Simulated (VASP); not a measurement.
Write the native input for VASP 6.6.1 that does the following.

```yaml
Task: single point
Functional: LDA
Potentials_or_basis: VASP PAW LDA potentials, release 64 (Mn_pv)
Cutoff: 520 eV
k_mesh: 17 × 17 × 9
Occupations: fermi-dirac, width 0.1 eV
Spin: no spin polarisation
Dipole_correction: no
Further_INCAR_settings: ALGO = Normal; EDIFF = 1e-06; NBANDS = 20
```

The structure of Mn lies in POSCAR:

```
Mn
1.0
    2.3658986149      0.0000000000      0.0000000000
   -1.1829493074      2.0489283033      0.0000000000
    0.0000000000      0.0000000000      3.8151180157
Mn
2
Direct
    0.3333333333      0.6666666667      0.2500000000
    0.6666666667      0.3333333333      0.7500000000
```

This cell differs from its parent crystal: volume scaled by 0.92.

The input as run:

INCAR

```
SYSTEM = Mn
PREC = Accurate ; ENCUT = 520
EDIFF = 1E-6 ; ISMEAR = -1
SIGMA = 0.1 ; LREAL = .FALSE.
LASPH = .TRUE. ; NELM = 60
ALGO = Normal ; ISIF = 2
LWAVE = .FALSE. ; LCHARG = .FALSE.
GGA = CA ; NBANDS = 20
```

KPOINTS

```
regular mesh
0
G
  17 17 9
  0 0 0
```

Potentials or basis: VASP PAW LDA potentials, release 64 (Mn_pv).

Launch:

```console
$ cat potpaw_LDA.64/Mn_pv/POTCAR > POTCAR
$ mpirun -np 1 vasp_std > vasp.out
```

It gave:

* Pressure: 33.3 GPa
* Band gap on the k mesh: zero (band 13 reaches 13.65 eV, above the bottom of band 14 at 11.21 eV)

Caveat: the run has no spin polarisation.

It took 25 s on 1 thread of AMD EPYC 9R45 96-Core Processor (Zen 5), on a shared host, peak memory 0.12 GiB.
